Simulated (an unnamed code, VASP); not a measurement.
## Two plane-wave programs on TaSiO4

```
Ta Si O
1.0
     0.00000    3.10890    3.10890
     3.10890    3.10890    0.00000
    -3.10890    6.21780   -3.10890
Ta Si O
2 2 8
Direct
  0.37500 0.37500 0.87500
  0.87500 0.87500 0.37500
  0.00000 0.00000 0.00000
  0.50000 0.50000 0.50000
  0.44077 0.93554 0.68815
  0.94077 0.43554 0.18815
  0.93554 0.93554 0.68815
  0.43554 0.43554 0.18815
  0.68815 0.68815 0.93554
  0.18815 0.18815 0.43554
  0.93554 0.44077 0.68815
  0.43554 0.94077 0.18815
```

Alike in both runs: task single point; functional PBE; k mesh 6 × 6 × 6; occupations gaussian, width 0.2 eV; no spin polarisation.

```csv
,VASP,unnamed code
version,VASP 6.6.1,unnamed code
potentials or method,"VASP PAW PBE potentials, release 64 (Ta_pv, Si, O), cutoff 600 eV","scalar-relativistic, plane waves, PAW"
valence electrons in the cell,78,82
```

```tsv
	VASP	unnamed code	unnamed code less VASP
gap on the k mesh at the Fermi level (eV)	none	none	-
pressure (GPa)	0.0	0.2	+0.19
rms of the force components (eV/Å)	0.005	0.005	+0.0002
```

Atom by atom the forces differ by 0.000 eV/Å (rms over components). A gap of «none» marks a metal or a gap that the smearing closes. VASP's potentials hold 78 valence electrons a cell and the unnamed code's 82, so a difference there can come from the potentials and not from the codes.

Spin-orbit coupling is off throughout.

How long it took:

|  | VASP | unnamed code |
| --- | --- | --- |
| wall time | not given | 16 s |
| run on | 1 core | 1 thread |
| processor | AMD EPYC 7R13 | Arm Neoverse V2 |
| launch command | `mpirun -np 1 vasp_std > vasp.out` | `dft run input.yaml --threads 1 --pin off --max-ram 2560MiB --backend cpu --events-out ev --progress --plain --runs-dir out` |

Each run was timed once on a host shared with other jobs, which can slow it. A run may also have computed things that aren't shown. The unnamed code was a development build. These times show the scale of the cost.
